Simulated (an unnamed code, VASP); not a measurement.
# Al2P3 in VASP and in the unnamed code

```xyz
5
Lattice="1.7764 1.0256 7.4988 -1.7764 1.0256 7.4988 0.0000 -2.0512 7.4988" Properties=species:S:1:pos:R:3 pbc="T T T"
Al    0.0000    0.0000    8.9260
Al    0.0000    0.0000   13.5705
P     0.0000    0.0000    0.0000
P     0.0000    0.0000    4.4180
P     0.0000    0.0000   18.0785
```

Alike in both runs: functional PBE; k mesh 12 × 12 × 12; occupations gaussian, width 0.1 eV; no spin polarisation.

The unnamed code relaxed the structure, and its values are those at the end. VASP's run is a single point on that final structure, the one shown.

|  | VASP | unnamed code |
| --- | --- | --- |
| version | VASP 6.6.1 | unnamed code |
| potentials or method | VASP PAW PBE potentials, release 64 (Al, P) | scalar-relativistic, plane waves, PAW |
| plane-wave cutoff (eV) | 520 | 420 |
| valence electrons in the cell | 21 | 21 |

The unnamed code gave:

```
gap on the k mesh at the Fermi level (eV) : none
pressure (GPa)                            : 0.0
rms of the force components (eV/Å)        : 0.003
```

Task: Which values does VASP return?

Result: gap on the k mesh at the Fermi level (eV): none; pressure (GPa): -0.1; rms of the force components (eV/Å): 0.008.

A gap of «none» marks a metal or a gap that the smearing closes.

Run times:

|  | VASP | unnamed code |
| --- | --- | --- |
| wall time | not given | 39 s |
| run on | 1 core | 1 thread |
| processor | AMD EPYC 7R13 | Intel Xeon 6975P-C (Granite Rapids) |
| launch command | `mpirun -np 1 vasp_std > vasp.out` | `dft run input.yaml --threads 1 --pin off --max-ram 2560MiB --backend cpu --events-out ev --progress --plain --runs-dir out` |

Each run was timed once on a host shared with other jobs, which can slow it. The unnamed code's time covers its whole relaxation, of 5 steps. The unnamed code was a development build. These times show the scale of the cost.
